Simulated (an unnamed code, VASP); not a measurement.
**Two plane-wave programs on SiC12**

INCAR

```
PREC = Accurate
ENCUT = 520
EDIFF = 1E-7
ISMEAR = 0
SIGMA = 0.05
LREAL = F
LASPH = T
NELM = 150
ALGO = Fast
ISIF = 2
LWAVE = F
LCHARG = T
ISPIN = 2
MAGMOM = 0 0 0 0 0 0 0 0 0 0 0 0 2
LORBIT = 11
LDIPOL = T
IDIPOL = 3
DIPOL = 0.5 0.5 0.308
GGA = PE
IVDW = 12
LVHAR = T
LVACPOTAV = T
NBANDS = 42
KPAR = 4
```

The input KPOINTS:

```
Automatic mesh
0
Gamma
  6 8 1
```

Contents of POSCAR:

```
SiC12
1.0
    4.9311586499      0.0000000000      0.0000000000
   -1.2327896625      3.3947778379      0.0000000000
    0.0000000000      0.0000000000     22.3359273566
C Si
12 1
Direct
    0.2500000000      0.0000000000      0.1790836770
    0.7500000000      0.0000000000      0.1790836770
    0.0000000000      0.0000000000      0.2109204464
    0.5000000000      0.0000000000      0.2109204464
    0.0000000000      0.0000000000      0.2746309355
    0.5000000000      0.0000000000      0.2746309355
    0.2500000000      0.0000000000      0.3057016522
    0.7500000000      0.0000000000      0.3057016522
    0.2500000000      0.0000000000      0.3723849422
    0.7500000000      0.0000000000      0.3723849422
    0.0000000000      0.0000000000      0.4000696821
    0.5000000000      0.0000000000      0.4000696821
    0.0000000000      0.0000000000      0.5119969802
```

Input for the unnamed code:

```yaml
crystal:
  lattice:
    - [4.9311586499, 0.0, 0.0]
    - [-1.2327896625, 3.3947778379, 0.0]
    - [0.0, 0.0, 22.3359273566]
  atoms:
    - { symbol: C, position: [0.25, 0.0, 0.179083677] }
    - { symbol: C, position: [0.75, 0.0, 0.179083677] }
    - { symbol: C, position: [0.0, 0.0, 0.2109204464] }
    - { symbol: C, position: [0.5, 0.0, 0.2109204464] }
    - { symbol: C, position: [0.0, 0.0, 0.2746309355] }
    - { symbol: C, position: [0.5, 0.0, 0.2746309355] }
    - { symbol: C, position: [0.25, 0.0, 0.3057016522] }
    - { symbol: C, position: [0.75, 0.0, 0.3057016522] }
    - { symbol: C, position: [0.25, 0.0, 0.3723849422] }
    - { symbol: C, position: [0.75, 0.0, 0.3723849422] }
    - { symbol: C, position: [0.0, 0.0, 0.4000696821] }
    - { symbol: C, position: [0.5, 0.0, 0.4000696821] }
    - { symbol: Si, position: [0.0, 0.0, 0.5119969802], spin: 2.0 }
basis:
  ecutwfc: 420
kpoints:
  mp_grid: { grid: [6, 8, 1] }
hamiltonian:
  xc: pbe
  pseudopotentials: { kind: paw, paw: { folder: soft_1 } }
  dispersion: d3bj
scf:
  occupations: { method: gaussian, width: 0.05 }
output:
  forces: true
  eigenvalues: true
  populations: true
magnetization:
  spin_polarized: true
efield:
  axis: 3
  dipole_correction: true
  ramp_width: 0.04
```

Alike in both runs: task single point; functional PBE; dispersion D3(BJ); k mesh 6 × 8 × 1; occupations gaussian, width 0.05 eV; collinear spin.

|  | VASP | unnamed code |
| --- | --- | --- |
| version | VASP 6.6.1 | unnamed code |
| potentials or method | VASP PAW PBE potentials, release 64 (C, Si) | scalar-relativistic, plane waves, PAW |
| plane-wave cutoff (eV) | 520 | 420 |
| valence electrons in the cell | 52 | 52 |

The unnamed code gave:

- gap on the k mesh at the Fermi level (eV): none
- rms of the force components (eV/Å): 1.411
- net moment per atom (μB): 0.16
- size of the moment on the site where the two differ most (μB): 0.43
- work function, face that differs most (eV): 5.25

What did VASP give for the same quantities?

gap on the k mesh at the Fermi level (eV): none; rms of the force components (eV/Å): 1.377; net moment per atom (μB): 0.01; size of the moment on the site where the two differ most (μB): 0.00; work function, face that differs most (eV): 6.73.

The net moments are unlike, so the other rows may belong to different states. Site moments also hang on the region over which each program counts them. Atom by atom the forces differ by 0.161 eV/Å (rms over components). A gap of «none» marks a metal or a gap that the smearing closes.

Time and hardware:

|  | unnamed code | VASP |
| --- | --- | --- |
| wall time | 70 s | not given |
| run on | 2 threads | 4 cores (one MPI rank each) |
| processor | Intel Xeon Platinum 8488C (Sapphire Rapids) | virtual AMD Turin |
| launch command | `dft run input.yaml --threads 2 --pin off --max-ram 6144MiB --backend cpu --events-out ev --progress --plain --runs-dir out` | `mpirun -np 4 vasp_std > vasp.out` |

Each time is that of a single run on a shared host, so it is rough. A time includes anything else that the run computed. The unnamed code was a development build.
